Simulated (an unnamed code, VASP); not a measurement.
# One calculation of AlP, two programs

```
CELL_PARAMETERS angstrom
0.00000 2.77895 2.77895
2.77895 0.00000 2.77895
2.77895 2.77895 0.00000
ATOMIC_POSITIONS crystal
P 0.75000 0.75000 0.75000
Al 0.00000 0.00000 0.00000
```

Alike in both runs: task single point; functional RPBE; dispersion D3(BJ); k mesh 8 × 8 × 8; no spin polarisation.

|  | VASP | unnamed code |
| --- | --- | --- |
| version | VASP 6.6.1 | unnamed code |
| potentials or method | VASP PAW PBE potentials, release 64 (P, Al) | unnamed-code PAW |
| plane-wave cutoff (eV) | 500 | 420 |
| occupations | methfessel-paxton of order 1, width 0.05 eV | cold, width 0.05 eV |
| valence electrons in the cell | 8 | 8 |

|  | VASP | unnamed code | unnamed code less VASP |
| --- | --- | --- | --- |
| gap on the k mesh at the Fermi level (eV) | 1.77 | 1.77 | +0.004 |
| least direct gap on the mesh (eV) | 3.00 | 3.00 | +0.001 |
| pressure (GPa) | -10.2 | -10.0 | +0.21 |

VASP's potentials were made for PBE, not for RPBE.

Time and hardware:

- unnamed code: 1.2 s of wall time on 1 thread of an Arm Neoverse V2, started by `dft run input.yaml --threads 1 --pin off --max-ram 2560MiB --backend cpu --events-out ev --progress --plain --runs-dir out`.

Each time is that of a single run on a shared host, so it is rough. A run may also have computed things that aren't shown. The unnamed code was a development build.
